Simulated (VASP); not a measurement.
# ZnSe (F-43m) in VASP: single point with r2SCAN

Aim: the single point of ZnSe with r2SCAN.

All numbers are computed with VASP 6.6.1; they aren't measurements. Logs are shortened: lines on timing, memory, paths and dates and some standing lists are left out, and cuts for length are marked.

### 1 The cell of the first run

Symmetry: F-43m, No. 216, cubic system. Conventional cell: a = 5.665 Å, b = 5.665 Å, c = 5.665 Å, α = 90.00°, β = 90.00°, γ = 90.00°. Within 3.2 Å of Zn (site symmetry -43m) lie 4 Se at 2.45 Å. Se (site symmetry -43m) has 4 Zn at 2.45 Å within 3.2 Å.

### 2 Single point, r2SCAN

Input file POSCAR:

```
ZnSe
1.0
    0.0000000000      2.8324425000      2.8324425000
    2.8324425000      0.0000000000      2.8324425000
    2.8324425000      2.8324425000      0.0000000000
Zn Se
1 1
Direct
    0.0000000000      0.0000000000      0.0000000000
    0.2500000000      0.2500000000      0.2500000000
```

Input file INCAR.step1:

```
SYSTEM = ZnSe
PREC = Accurate
ENCUT = 550
ISMEAR = 0
SIGMA = 0.01
LREAL = .FALSE.
LASPH = .TRUE.
NELM = 120
NBANDS = 16
GGA = PE
ALGO = Normal
EDIFF = 1E-5
LWAVE = .TRUE.
LCHARG = .FALSE.
GGA_COMPAT = .FALSE.
```

Input file INCAR.step2:

```
SYSTEM = ZnSe
PREC = Accurate
ENCUT = 550
EDIFF = 1E-6
ISMEAR = 0
SIGMA = 0.01
LREAL = .FALSE.
LASPH = .TRUE.
NELM = 120
ALGO = Normal
ISIF = 2
LWAVE = .FALSE.
LCHARG = .FALSE.
METAGGA = R2SCAN
LMIXTAU = .TRUE.
NBANDS = 16
ISTART = 1
GGA_COMPAT = .FALSE.
```

Input file KPOINTS:

```
regular mesh
0
G
  9 9 9
  0 0 0
```

Potentials or basis: VASP PAW PBE potentials, release 64 (Zn, Se).

The run is started by

```sh
cat potpaw_PBE.64/Zn/POTCAR potpaw_PBE.64/Se/POTCAR > POTCAR
cp INCAR.step1 INCAR
mpirun -np 1 vasp_std > vasp.out
cp INCAR.step2 INCAR
mpirun -np 1 vasp_std > vasp.out
```

OUTCAR:

```text
SYSTEM = ZnSe
   PREC = Accurate
   ENCUT = 550
   EDIFF = 1E-6
   ISMEAR = 0
   LREAL = .FALSE.
   LASPH = .TRUE.
   NELM = 120
   ISIF = 2
   METAGGA = R2SCAN
   ISTART = 1

 ion  position               nearest neighbor table
   1  0.000  0.000  0.000-   2 2.45   2 2.45   2 2.45   2 2.45
   2  0.250  0.250  0.250-   1 2.45   1 2.45   1 2.45   1 2.45

  LATTYP: Found a face centered cubic cell.
 ALAT       =     5.6648850000

  Lattice vectors:

 A1 = (   0.0000000000,   2.8324425000,   2.8324425000)
 A2 = (   2.8324425000,   0.0000000000,   2.8324425000)
 A3 = (   2.8324425000,   2.8324425000,   0.0000000000)

Analysis of symmetry for initial positions (statically):
=====================================================================
 Subroutine PRICEL returns:
 Original cell was already a primitive cell.

 Routine SETGRP: Setting up the symmetry group for a
 face centered cubic supercell.

 Subroutine GETGRP returns: Found 24 space group operations
 (whereof 24 operations were pure point group operations)
 out of a pool of 48 trial point group operations.

The static configuration has the point symmetry T_d .

Analysis of symmetry for dynamics (positions and initial velocities):
=====================================================================
 Subroutine PRICEL returns:
 Original cell was already a primitive cell.

 Routine SETGRP: Setting up the symmetry group for a
 face centered cubic supercell.

 Subroutine GETGRP returns: Found 24 space group operations
 (whereof 24 operations were pure point group operations)
 out of a pool of 48 trial point group operations.

The dynamic configuration has the point symmetry T_d .

 Subroutine INISYM returns: Found 24 space group operations
 (whereof 24 operations are pure point group operations),
 and found     1 'primitive' translations

----------------------------------------------------------------------------------------

                                     Primitive cell

  volume of cell :      45.4478

  direct lattice vectors                    reciprocal lattice vectors
     0.000000000  2.832442500  2.832442500    -0.176526090  0.176526090  0.176526090
     2.832442500  0.000000000  2.832442500     0.176526090 -0.176526090  0.176526090
     2.832442500  2.832442500  0.000000000     0.176526090  0.176526090 -0.176526090

  length of vectors
     4.005678598  4.005678598  4.005678598     0.305752157  0.305752157  0.305752157

  position of ions in fractional coordinates (direct lattice)
     0.000000000  0.000000000  0.000000000
     0.250000000  0.250000000  0.250000000

  ion indices of the primitive-cell ions
   primitive index   ion index
                 1           1
                 2           2

----------------------------------------------------------------------------------------

 KPOINTS: regular mesh

Automatic generation of k-mesh.
 Grid dimensions read from file:
 generate k-points for:    9    9    9

 Generating k-lattice:

  Cartesian coordinates                     Fractional coordinates (reciprocal lattice)
    -0.019614010  0.019614010  0.019614010     0.111111111  0.000000000  0.000000000
     0.019614010 -0.019614010  0.019614010     0.000000000  0.111111111  0.000000000
     0.019614010  0.019614010 -0.019614010     0.000000000  0.000000000  0.111111111

  Length of vectors
     0.033972462  0.033972462  0.033972462

  Shift w.r.t. Gamma in fractional coordinates (k-lattice)
     0.000000000  0.000000000  0.000000000

 Subroutine IBZKPT returns following result:
 ===========================================

 Found     35 irreducible k-points:

 Following reciprocal coordinates:
            Coordinates               Weight
  0.000000  0.000000  0.000000      1.000000
  0.111111  0.000000  0.000000      8.000000
  0.222222  0.000000  0.000000      8.000000
  0.333333  0.000000  0.000000      8.000000
  0.444444  0.000000  0.000000      8.000000
  0.111111  0.111111  0.000000      6.000000
[... 16 lines left out ...]
 -0.333333  0.333333  0.000000     12.000000
  0.444444  0.444444  0.000000      6.000000
 [... further k-points ...]
   k-points           NKPTS =     35   k-points in BZ     NKDIM =     35   number of bands    NBANDS=     16
   number of dos      NEDOS =    301   number of ions     NIONS =      2
   total plane-waves  NPLWV =  32768
   dimension x,y,z NGX =    32 NGY =   32 NGZ =   32
   dimension x,y,z NGXF=    64 NGYF=   64 NGZF=   64
   ions per type =               1   1
   NGX,Y,Z   is equivalent  to a cutoff of  13.28, 13.28, 13.28 a.u.
   NGXF,Y,Z  is equivalent  to a cutoff of  26.56, 26.56, 26.56 a.u.
 SYSTEM =  ZnSe
   PREC   = accura    normal or accurate (medium, high low for compatibility)
   ISTART =      1    job   : 0-new  1-cont  2-samecut
   ICHARG =      0    charge: 1-file 2-atom 10-const
   ISPIN  =      1    spin polarized calculation?
   LNONCOLLINEAR =      F non collinear calculations
   LSORBIT =      F    spin-orbit coupling
   LASPH  =      T    aspherical Exc in radial PAW
   ENCUT  =  550.0 eV  40.42 Ry    6.36 a.u.   7.66  7.66  7.66*2*pi/ulx,y,z
   NELM   =    120;   NELMIN=  2; NELMDL=  0     # of ELM steps
   EDIFF  = 0.1E-05   stopping-criterion for ELM
   LREAL  =      F    real-space projection
   EDIFFG = 0.1E-04   stopping-criterion for IOM
   NSW    =      0    number of steps for IOM
   IBRION =     -1    ionic relax: 0-MD 1-quasi-New 2-CG
   NFREE  =      0    steps in history (QN), initial steepest desc. (CG)
   ISIF   =      2    stress and relaxation
   ISYM   =      2    0-nonsym 1-usesym 2-fastsym
   POTIM  = 0.5000    time-step for ionic-motion
   TEBEG  =    0.0;   TEEND  =   0.0 temperature during run
   PSTRESS=    0.0 pullay stress
   NELECT =      18.0000    total number of electrons
   NUPDOWN=      -1.0000    fix difference up-down
   EMIN   =  10.00;   EMAX   =-10.00  energy-range for DOS
   EFERMI =   0.00;   METHOD = LEGACY
   ISMEAR =     0;   SIGMA  =   0.01  broadening in eV -4-tet -1-fermi 0-gaus
   EFERMI_NEDOS =   21; number of points for ismear=-14 and -15
   IALGO  =     38    algorithm
   IMIX   =      4    mixing-type and parameters
     AMIX     =   0.40;   BMIX     =  1.00
     AMIX_MAG =   1.60;   BMIX_MAG =  1.00
  volume/ion in A,a.u.               =      22.72       153.35
  Fermi-wavevector in a.u.,A,eV,Ry     =   1.202249  2.271922 19.665910  1.445404
  Thomas-Fermi vector in A             =   2.338036
   LORBIT       =      0    0 simple, 1 ext, 2 COOP (PROOUT), +10 PAW based schemes
   METAGGA = R2SCAN    functional components
   LHFCALC =     F    Hartree Fock is set to
   AEXX    =    0.0000 exact exchange contribution
   IVDW    =     0    specifies the selected vdW correction
   LEPSILON=     F    determine dielectric tensor
   LRPA    =     F    only Hartree local field effects (RPA)
 non-spin polarized calculation
 Gauss-broadening in eV      SIGMA  =   0.01
  energy-cutoff  :      550.00
  volume of cell :       45.45
 maximum number of plane-waves:      1363
   NGX = 15   NGY = 15   NGZ = 15

 number of electron      17.9999990 magnetization

 Free energy of the ion-electron system (eV)
  ---------------------------------------------------
  ext. energy  EPLUGINS =         0.00000000
  ---------------------------------------------------
  free energy    TOTEN  =       -24.90953108 eV

  energy without entropy =      -24.90953108  energy(sigma->0) =      -24.90953108

 E-fermi :   1.4405     XC(G=0):  -9.9270

 val. band max:        1.3102758274   @ k =   0.0000   0.0000   0.0000
 cond. band min:       3.1836852189   @ k =   0.0000   0.0000   0.0000
 fundamental gap:      1.8734093916
 Fermi energy:         1.4405336623

 k-point     1 :       0.0000    0.0000    0.0000
  band No.  band energies     occupation
      1     -12.4128      2.00000
      2      -5.3888      2.00000
      3      -5.3888      2.00000
      4      -5.3888      2.00000
      5      -4.9795      2.00000
      6      -4.9795      2.00000
[... 8 lines left out ...]
     15      13.3412      0.00000
     16      13.3412      0.00000

 k-point     2 :       0.1111    0.0000    0.0000
  band No.  band energies     occupation
      1     -12.3298      2.00000
      2      -5.3821      2.00000
      3      -5.3754      2.00000
      4      -5.3754      2.00000
      5      -4.9807      2.00000
      6      -4.9807      2.00000
[... 8 lines left out ...]
     15      12.6440      0.00000
     16      12.6628      0.00000

 k-point     3 :       0.2222    0.0000    0.0000
  band No.  band energies     occupation
      1     -12.1068      2.00000
      2      -5.3433      2.00000
      3      -5.3433      2.00000
      4      -5.3399      2.00000
      5      -4.9805      2.00000
      6      -4.9805      2.00000
[... 8 lines left out ...]
     15      12.2462      0.00000
     16      12.7899      0.00000

 k-point     4 :       0.3333    0.0000    0.0000
  band No.  band energies     occupation
      1     -11.8266      2.00000
      2      -5.3118      2.00000
      3      -5.3118      2.00000
      4      -5.2012      2.00000
      5      -4.9734      2.00000
      6      -4.9734      2.00000
[... 8 lines left out ...]
     15      12.9729      0.00000
     16      12.9729      0.00000

 k-point     5 :       0.4444    0.0000    0.0000
  band No.  band energies     occupation
      1     -11.6244      2.00000
      2      -5.2951      2.00000
      3      -5.2951      2.00000
      4      -4.9637      2.00000
      5      -4.9637      2.00000
      6      -4.9176      2.00000
[... 8 lines left out ...]
     15      14.5603      0.00000
     16      14.5603      0.00000

 k-point     6 :       0.1111    0.1111    0.0000
  band No.  band energies     occupation
      1     -12.3021      2.00000
      2      -5.3939      2.00000
      3      -5.3638      2.00000
      4      -5.3638      2.00000
      5      -4.9888      2.00000
      6      -4.9736      2.00000
[... 8 lines left out ...]
     15      13.0127      0.00000
     16      13.5239      0.00000

 k-point     7 :       0.2222    0.1111    0.0000
  band No.  band energies     occupation
      1     -12.1253      2.00000
      2      -5.3798      2.00000
      3      -5.3310      2.00000
      4      -5.3289      2.00000
      5      -4.9949      2.00000
      6      -4.9685      2.00000
[... 8 lines left out ...]
     15      13.3142      0.00000
     16      13.9260      0.00000

 k-point     8 :       0.3333    0.1111    0.0000
  band No.  band energies     occupation
      1     -11.8617      2.00000
      2      -5.3296      2.00000
      3      -5.2961      2.00000
      4      -5.2494      2.00000
      5      -4.9874      2.00000
      6      -4.9624      2.00000
[... 8 lines left out ...]
     15      13.5434      0.00000
     16      13.7423      0.00000

 k-point     9 :       0.4444    0.1111    0.0000
  band No.  band energies     occupation
      1     -11.6282      2.00000
      2      -5.2980      2.00000
      3      -5.2764      2.00000
      4      -5.0546      2.00000
      5      -4.9584      2.00000
      6      -4.9359      2.00000
[... 8 lines left out ...]
     15      14.0337      0.00000
     16      15.0430      0.00000
[... 172 lines left out ...]
 k-point    19 :      -0.2222    0.2222    0.0000
  band No.  band energies     occupation
      1     -11.7270      2.00000
      2      -5.2861      2.00000
      3      -5.2861      2.00000
      4      -5.1913      2.00000
      5      -4.9947      2.00000
      6      -4.9476      2.00000
[... 8 lines left out ...]
     15      14.5047      0.00000
     16      15.5351      0.00000

 k-point    20 :       0.3333    0.3333    0.0000
  band No.  band energies     occupation
      1     -11.6283      2.00000
      2      -5.3655      2.00000
      3      -5.2015      2.00000
      4      -5.2015      2.00000
      5      -4.9788      2.00000
      6      -4.9418      2.00000
[... 8 lines left out ...]
     15      14.8943      0.00000
     16      17.3524      0.00000

 k-point    21 :       0.4444    0.3333    0.0000
  band No.  band energies     occupation
      1     -11.4567      2.00000
      2      -5.3257      2.00000
      3      -5.1688      2.00000
      4      -5.1515      2.00000
      5      -4.9392      2.00000
      6      -4.8989      2.00000
[... 8 lines left out ...]
     15      15.6756      0.00000
     16      16.6108      0.00000

 k-point    22 :      -0.4444    0.3333    0.0000
  band No.  band energies     occupation
      1     -11.3584      2.00000
      2      -5.2876      2.00000
      3      -5.1673      2.00000
      4      -5.0848      2.00000
      5      -4.9514      2.00000
      6      -4.7552      2.00000
[... 8 lines left out ...]
     15      14.6135      0.00000
     16      16.8991      0.00000

 k-point    23 :      -0.3333    0.3333    0.0000
  band No.  band energies     occupation
      1     -11.3866      2.00000
      2      -5.2752      2.00000
      3      -5.1972      2.00000
      4      -5.0262      2.00000
      5      -4.9715      2.00000
      6      -4.7526      2.00000
[... 8 lines left out ...]
     15      13.0716      0.00000
     16      17.7100      0.00000

 k-point    24 :       0.4444    0.4444    0.0000
  band No.  band energies     occupation
      1     -11.3562      2.00000
      2      -5.3344      2.00000
      3      -5.1312      2.00000
      4      -5.1312      2.00000
      5      -4.9308      2.00000
      6      -4.8433      2.00000
[... 8 lines left out ...]
     15      15.7451      0.00000
     16      16.9022      0.00000

 [... further k-points ...]

------------------------ aborting loop because EDIFF is reached ----------------------------------------

  FORCE on cell =-STRESS in cart. coord.  units (eV):
  Direction    XX          YY          ZZ          XY          YZ          ZX
  --------------------------------------------------------------------------------------
  -------------------------------------------------------------------------------------
  Total        0.0312447      0.0312447      0.0312447      0.0000000      0.0000000      0.0000000
  in kB        1.1014735      1.1014735      1.1014735      0.0000000      0.0000000      0.0000000
  external PRESSURE =       1.1014735 kB  Pullay stress =       0.0000000 kB

 VOLUME and BASIS-vectors are now :
 -----------------------------------------------------------------------------
  energy-cutoff  :      550.00
  volume of cell :       45.45
      direct lattice vectors                 reciprocal lattice vectors
     0.000000000  2.832442500  2.832442500    -0.176526090  0.176526090  0.176526090
     2.832442500  0.000000000  2.832442500     0.176526090 -0.176526090  0.176526090
     2.832442500  2.832442500  0.000000000     0.176526090  0.176526090 -0.176526090

 POSITION                                       TOTAL-FORCE (eV/Angst)
 -----------------------------------------------------------------------------------
      0.00000      0.00000      0.00000        -0.000000     -0.000000      0.000000
      1.41622      1.41622      1.41622         0.000000      0.000000      0.000000
 -----------------------------------------------------------------------------------
    total drift:                                0.000000      0.000000     -0.000000

  FREE ENERGIE OF THE ION-ELECTRON SYSTEM (eV)
  ---------------------------------------------------
  free  energy   TOTEN  =       -24.9095310838 eV

  energy  without entropy=      -24.9095310838  energy(sigma->0) =      -24.90953108
```

Run time: 90 s. Hardware: 1 thread of Intel Xeon 8481C, shared host; peak memory 0.2 GiB.

Results:

```
Free energy            : -24.9095 eV
Pressure               : 0.1 GPa
Band gap on the k mesh : 1.87 eV
```

Caveat: the PAW data sets were made with another functional, which shifts forces and pressure a little.
